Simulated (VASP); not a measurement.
Li5Ru2, 7 atoms in the cell. Symmetry: P6/mmm, No. 191, hexagonal system. The conventional cell has a = 4.383 Å, b = 4.383 Å, c = 7.847 Å, α = 90.00°, β = 90.00°, γ = 120.00°. Li (site symmetry 3m) has 1 Ru at 2.46 Å and 4 Li at 2.53 to 2.94 Å within 3.2 Å. Within 3.3 Å of Li (site symmetry 6/mmm) lie 6 Ru at 2.53 Å. Ru (site symmetry -6m2) has 5 Li at 2.46 to 2.53 Å and 3 Ru at 2.53 Å within 3.2 Å. The cell was generated, and may not be a known phase.

```yaml
Program: VASP 6.6.1
Task: single point
Functional: PBE
Potentials_or_basis: VASP PAW PBE potentials, release 64 (Li_sv, Ru_pv)
Cutoff: 750 eV
k_mesh: 6 × 6 × 2
Occupations: gaussian, width 0.1 eV
Spin: no spin polarisation
Dipole_correction: no
Further_INCAR_settings: ALGO = Normal; EDIFF = 1e-06; NBANDS = 30
```

Potentials or basis: VASP PAW PBE potentials, release 64 (Li_sv, Ru_pv).

Launch:

```sh
$ cat potpaw_PBE.64/Li_sv/POTCAR potpaw_PBE.64/Ru_pv/POTCAR > POTCAR
$ mpirun -np 1 vasp_std > vasp.out
```

Hardware: 1 thread of AMD EPYC 7R43 64-Core Processor (Zen 3), on a shared host.

**Question.** How long does it take, and how much memory?

**Answer.** Run time: 110 s on 1 thread of AMD EPYC 7R43 64-Core Processor (Zen 3) (shared host), peak memory 0.32 GiB. Counts: scf iterations 14, k points 14.
